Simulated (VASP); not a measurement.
Rh, 1 atom in the cell. Symmetry: Fm-3m, No. 225, cubic system. Conventional cell: a = 3.847 Å, b = 3.847 Å, c = 3.847 Å, α = 90.00°, β = 90.00°, γ = 90.00°. Within 3.6 Å of Rh (site symmetry m-3m) lie 12 Rh at 2.72 Å. 

```yaml
Program: VASP 6.6.1
Task: single point
Functional: revPBE
Potentials_or_basis: VASP PAW PBE potentials, release 64 (Rh_pv)
Cutoff: 520 eV
k_mesh: 23 × 23 × 23
Occupations: fermi-dirac, width 0.05 eV
Spin: collinear spin, ferromagnetic start
Starting_moments: "[1.0] μB"
Dipole_correction: no
Further_INCAR_settings: ALGO = Normal; EDIFF = 1e-06; NBANDS = 18
```

Potentials or basis: VASP PAW PBE potentials, release 64 (Rh_pv).

Launch:

```sh
$ cat potpaw_PBE.64/Rh_pv/POTCAR > POTCAR
$ mpirun -np 1 vasp_std > vasp.out
```

Hardware: 1 thread of Intel(R) Xeon(R) Platinum 8559C (Emerald Rapids), with other jobs on the host.

Task: Estimate the wall time of this run.

Result: Wall time 94 s on 1 thread of Intel(R) Xeon(R) Platinum 8559C (Emerald Rapids), with other jobs on the host, peak memory 0.23 GiB. Counts: scf iterations 13, k points 364.
